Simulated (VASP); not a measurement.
A run of VASP 6.6.1 is set up as follows.

The input INCAR:

```
PREC = Accurate
ENCUT = 420
EDIFF = 1E-6
ISMEAR = 1
SIGMA = 0.1
LREAL = Auto
LASPH = T
NELM = 120
ALGO = Normal
ISIF = 2
LWAVE = F
LCHARG = F
GGA = PE
NBANDS = 130
GGA_COMPAT = F
```

The input KPOINTS:

```
Automatic mesh
0
Gamma
  1 1 1
```

Contents of POSCAR:

```
Ti12B23
1.0
    6.0635047500      0.0000000600      0.0000000000
   -4.5476286400      7.8767236800      0.0000000000
    0.0000000000      0.0000000000      6.4483601500
Ti B
12 23
Direct
   -0.0040054298     -0.0024809614      0.0014032701
   -0.0038066413     -0.0023613145      0.4987637185
    0.0032806519      0.3334842895      0.0063208847
    0.0033361015      0.3333897037      0.4940613935
    0.0012801516      0.6695647721      0.0071949713
    0.0011540463      0.6695915220      0.4926192889
    0.4942301273     -0.0030741416     -0.0019645702
    0.4940944225     -0.0030996757      0.5020749556
    0.4990142481      0.3353771182      0.0035211873
    0.4988434418      0.3354373945      0.4967914761
    0.4927872027      0.6678363632      0.0078467959
    0.4930027149      0.6677981788      0.4920159446
    0.1686237189      0.2246903992      0.2500713006
    0.3355175586      0.1087870794      0.2500609338
    0.1653957402      0.2199532609      0.7501056202
    0.3352357842      0.1114742830      0.7500335985
    0.1591144688      0.5471904727      0.2501377262
    0.3350772682      0.4444162311      0.2502717355
    0.1665468490      0.5593826326      0.7502298706
    0.3164384356      0.4369639653      0.7500548872
    0.1603002035      0.8885145375      0.2503085425
    0.3359299004      0.7784985348      0.2500654698
    0.1632172511      0.8853086237      0.7501687120
    0.3351844715      0.7780870187      0.7502938394
    0.6620348150      0.2190353395      0.2500361428
    0.8347257424      0.1103530233      0.2500013574
    0.6635325998      0.2237570002      0.7500737399
    0.8338850589      0.1076371844      0.7501103604
    0.8331582308      0.4447805973      0.2501673647
    0.6639484577      0.5555655807      0.2503378182
    0.8499625079      0.4341213335      0.7503863417
    0.6714788083      0.8917931633      0.2501501294
    0.8349640992      0.7777233618      0.2503214339
    0.6606112591      0.8843386659      0.7502942007
    0.8443870531      0.7921569714      0.7500415637
```

Potentials or basis: VASP PAW PBE potentials, release 64 (Ti_sv, B).

The run is started by

```sh
$ cat potpaw_PBE.64/Ti_sv/POTCAR potpaw_PBE.64/B/POTCAR > POTCAR
$ mpirun -np 1 vasp_gam > vasp.out
```

Q: Predict the pressure.

A: 2.0 GPa.

Q: What does it give for the band gap on the k mesh?

A: Zero (an odd number of electrons rules out a gap without spin polarisation).

Stress tensor (GPa, compression positive):
```
 3.21  0.45  0.00
 0.45  6.45  0.00
 0.00  0.00 -3.58
```

Caveat: the k points lie up to 1.06 Å⁻¹ apart, too coarse for converged energies and pressures of a metal; an odd number of electrons without spin polarisation forces a metal; a magnetic or distorted state may lie lower.

The PBE single point behind this (35 atoms in its input) took 80 s of wall time on one MPI rank of Intel Xeon 8481C. The host was shared with other jobs, which can slow a run.
